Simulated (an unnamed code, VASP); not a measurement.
# ZnC3 in VASP and in the unnamed code

```
CELL_PARAMETERS angstrom
0.00000 3.73805 3.73805
3.73805 0.00000 3.73805
3.73805 3.73805 0.00000
ATOMIC_POSITIONS crystal
Zn 0.00000 0.00000 0.00000
Zn 0.25000 0.25000 0.25000
C 0.62500 0.62500 0.62500
C 0.62500 0.62500 0.12500
C 0.62500 0.12500 0.62500
C 0.12500 0.62500 0.62500
C 0.75000 0.75000 0.75000
C 0.50000 0.50000 0.50000
```

Alike in both runs: task relaxation of cell and atoms; functional PBE; k mesh 4 × 4 × 4; occupations gaussian, width 0.1 eV; no spin polarisation.

```csv
,VASP,unnamed code
version,VASP 6.6.1,unnamed code
potentials or method,"VASP PAW PBE potentials, release 64 (Zn, C), cutoff 600 eV","scalar-relativistic, plane waves, PAW"
valence electrons in the cell,48,48
```

|  | VASP | unnamed code | unnamed code less VASP |
| --- | --- | --- | --- |
| gap on the k mesh at the Fermi level, each at its own relaxed structure (eV) | 0.33 | 0.33 | 0.000 |
| relaxed volume (Å³/atom) | 9.88 | 9.89 | +0.014 |
| relaxed length of the cell vector where the two differ most in proportion (Å) | 4.816 | 4.819 | +0.0023 |

Noted on VASP's run: the volume moved by over 15 %.

Time and hardware:

- unnamed code: 16 s of wall time on 1 thread of an Intel Xeon at 2.7 GHz, started by `dft run input.yaml --threads 1 --pin off --max-ram 2560MiB --backend cpu --events-out ev --progress --plain --runs-dir out`.

Each run was timed once on a shared host, so it is rough. The unnamed code's time covers its whole relaxation, of 8 steps. The unnamed code was a development build. These times show the scale of the cost.
